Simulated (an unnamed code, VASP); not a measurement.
**Sb3Se: VASP beside the unnamed code**

```
Sb Se
1.0
     0.00000    3.72277    3.72277
     3.72277    0.00000    3.72277
     3.72277    3.72277    0.00000
Sb Se
3 1
Direct
  0.50000 0.50000 0.50000
  0.75000 0.75000 0.75000
  0.25000 0.25000 0.25000
  0.00000 0.00000 0.00000
```

Change from the starting cell: species swapped into the SmMg3 type (Fm-3m, No. 225).

Alike in both runs: functional PBE; k mesh 4 × 4 × 4; occupations gaussian, width 0.1 eV; no spin polarisation.

The unnamed code relaxed the structure, and its values are those at the end. VASP's run is a single point on that final structure, the one shown.

|  | VASP | unnamed code |
| --- | --- | --- |
| version | VASP 6.6.1 | unnamed code |
| potentials or method | VASP PAW PBE potentials, release 64 (Sb, Se) | scalar-relativistic, plane waves, PAW |
| plane-wave cutoff (eV) | 520 | 420 |
| valence electrons in the cell | 21 | 61 |

```csv
,VASP,unnamed code,unnamed code less VASP
gap on the k mesh at the Fermi level (eV),none,none,-
pressure (GPa),-0.5,-0.4,+0.13
```

A gap of «none» marks a metal or a gap that the smearing closes. VASP's potentials hold 21 valence electrons a cell and the unnamed code's 61, so a difference there can come from the potentials and not from the codes.

The k mesh is coarse, so the values compare programs but aren't converged. Neither program's run includes spin-orbit coupling.

How long it took:

|  | VASP | unnamed code |
| --- | --- | --- |
| wall time | not given | 18 s |
| run on | 1 core | 1 thread |
| processor | AMD EPYC 7R43 (Zen 3) | Arm Neoverse V1 |
| launch command | `mpirun -np 1 vasp_std > vasp.out` | `dft run input.yaml --threads 1 --pin off --max-ram 2560MiB --backend cpu --events-out ev --progress --plain --runs-dir out` |

Each time is that of a single run on a host shared with other jobs, which can slow it. The unnamed code's time covers its whole relaxation, of 6 steps. The unnamed code was a development build.
